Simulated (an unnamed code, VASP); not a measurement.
## CdTe in VASP and in the unnamed code

Contents of INCAR:

```
PREC = Accurate ; ENCUT = 500
EDIFF = 1E-6 ; ISMEAR = 0
SIGMA = 0.01 ; LREAL = False
LASPH = True ; NELM = 120
ALGO = Normal ; ISIF = 2
LWAVE = False ; LCHARG = False
GGA = PE ; NBANDS = 16
GGA_COMPAT = False
```

The input KPOINTS:

```
Automatic mesh
0
Gamma
  8 8 8
```

POSCAR

```
CdTe
1.0
    0.0170840116      3.3256041161      3.2876809437
    3.3256041161      0.0170840116      3.2876809437
    3.3426881278      3.3426881278      0.0000000001
Cd Te
1 1
Direct
    0.0009210265      0.0009210265     -0.0009210265
    0.2490789735      0.2490789735      0.2509210265
```

Input for the unnamed code:

```yaml
crystal:
  lattice:
    - [0.0170840116, 3.3256041161, 3.2876809437]
    - [3.3256041161, 0.0170840116, 3.2876809437]
    - [3.3426881278, 3.3426881278, 1.0e-10]
  atoms:
    - { symbol: Cd, position: [0.0009210265, 0.0009210265, -0.0009210265] }
    - { symbol: Te, position: [0.2490789735, 0.2490789735, 0.2509210265] }
basis:
  ecutwfc: 420
kpoints:
  mp_grid: { grid: [8, 8, 8] }
  band_path:
    path:
      - [0.0, 0.0, 0.0]
      - [0.0, 0.0, 0.0]
      - [0.0, 0.0, 0.0]
      - [0.0, 0.0, 0.0]
      - [0.0, 0.0, 0.0]
      - [0.0, 0.0, 0.0]
      - [0.0, 0.0, 0.0]
      - [0.0, 0.0, 0.0]
      - [0.0, 0.0, 0.0]
      - [0.0, 0.0, 0.0]
      - [0.0, 0.0, 0.0]
      - [0.0, 0.0, 0.0]
      - [0.0, 0.0, 0.0]
      - [0.0, 0.0, 0.0]
      - [0.0, 0.0, 0.0]
      - [0.0, 0.0, 0.0]
      - [0.0, 0.0, 0.0]
      - [0.0, 0.0, 0.0]
      - [0.0, 0.0, 0.0]
      - [0.0, 0.0, 0.0]
      - [0.0, 0.0, 0.0]
      - [0.0, 0.0, 0.0]
      - [0.0, 0.0, 0.0]
      - [0.0, 0.0, 0.0]
      - [0.0, 0.0, 0.0]
      - [0.0, 0.0, 0.0]
      - [0.3, 0.3, 0.0]
      - [0.3166666667, 0.3166666667, 0.0]
      - [0.3333333333, 0.3333333333, 0.0]
      - [0.35, 0.35, 0.0]
      - [0.3666666667, 0.3666666667, 0.0]
      - [0.3833333333, 0.3833333333, 0.0]
      - [0.4, 0.4, 0.0]
      - [0.4166666667, 0.4166666667, 0.0]
      - [0.4333333333, 0.4333333333, 0.0]
      - [0.45, 0.45, 0.0]
      - [0.4666666667, 0.4666666667, 0.0]
      - [0.4833333333, 0.4833333333, 0.0]
      - [0.5, 0.5, 0.0]
      - [0.0, 0.3, 0.3]
      - [0.0, 0.3166666667, 0.3166666667]
      - [0.0, 0.3333333333, 0.3333333333]
      - [0.0, 0.35, 0.35]
      - [0.0, 0.3666666667, 0.3666666667]
      - [0.0, 0.3833333333, 0.3833333333]
      - [0.0, 0.4, 0.4]
      - [0.0, 0.4166666667, 0.4166666667]
      - [0.0, 0.4333333333, 0.4333333333]
      - [0.0, 0.45, 0.45]
      - [0.0, 0.4666666667, 0.4666666667]
      - [0.0, 0.4833333333, 0.4833333333]
      - [0.0, 0.5, 0.5]
      - [0.5, 0.5, 0.5]
      - [0.5, 0.5, 0.5]
      - [0.5, 0.5, 0.5]
      - [0.5, 0.5, 0.5]
      - [0.5, 0.5, 0.5]
      - [0.5, 0.5, 0.5]
      - [0.5, 0.5, 0.5]
      - [0.5, 0.5, 0.5]
      - [0.5, 0.5, 0.5]
      - [0.5, 0.5, 0.5]
      - [0.5, 0.5, 0.5]
      - [0.5, 0.5, 0.5]
      - [0.5, 0.5, 0.5]
      - [0.0, 0.0, 0.5]
      - [0.0, 0.0, 0.5]
      - [0.0, 0.0, 0.5]
      - [0.0, 0.0, 0.5]
      - [0.0, 0.0, 0.5]
      - [0.0, 0.0, 0.5]
      - [0.0, 0.0, 0.5]
      - [0.0, 0.0, 0.5]
      - [0.0, 0.0, 0.5]
      - [0.0, 0.0, 0.5]
      - [0.0, 0.0, 0.5]
      - [0.0, 0.0, 0.5]
      - [0.0, 0.0, 0.5]
    npoints: 1
hamiltonian:
  xc: pbe
scf:
  occupations: { method: fixed }
  n_extra_bands: 5
output:
  eigenvalues: true
```

Alike in both runs: task single point; functional PBE; k mesh 8 × 8 × 8; no spin polarisation.

|  | VASP | unnamed code |
| --- | --- | --- |
| version | VASP 6.6.1 | unnamed code |
| potentials or method | VASP PAW PBE potentials, release 64 (Cd, Te), cutoff 500 eV | scalar-relativistic, plane waves, PAW |
| occupations | gaussian, width 0.01 eV | fixed |
| valence electrons in the cell | 18 | 36 |

|  | VASP | unnamed code | unnamed code less VASP |
| --- | --- | --- | --- |
| gap on the k mesh at the Fermi level (eV) | 0.55 | 0.55 | +0.003 |
| least direct gap on the mesh (eV) | 0.55 | 0.55 | +0.003 |

VASP's potentials hold 18 valence electrons a cell and the unnamed code's 36, so a difference there can come from the potentials and not from the codes.

Spin-orbit coupling is off throughout.

Cost of the runs:

|  | VASP | unnamed code |
| --- | --- | --- |
| wall time | not given | 4.4 s |
| run on | 1 core | 4 threads |
| processor | Intel Xeon 8259CL | Intel Xeon Platinum 8259CL (Skylake/Cascade Lake) |
| launch command | `mpirun -np 1 vasp_std > vasp.out` | `dft run input.yaml --threads 4 --pin off --max-ram 8192MiB --backend cpu --events-out ev --progress --plain --runs-dir out` |

Each time is that of a single run on a shared host, so it is rough. A time includes anything else that the run computed. The unnamed code was a development build. These times show the scale of the cost.
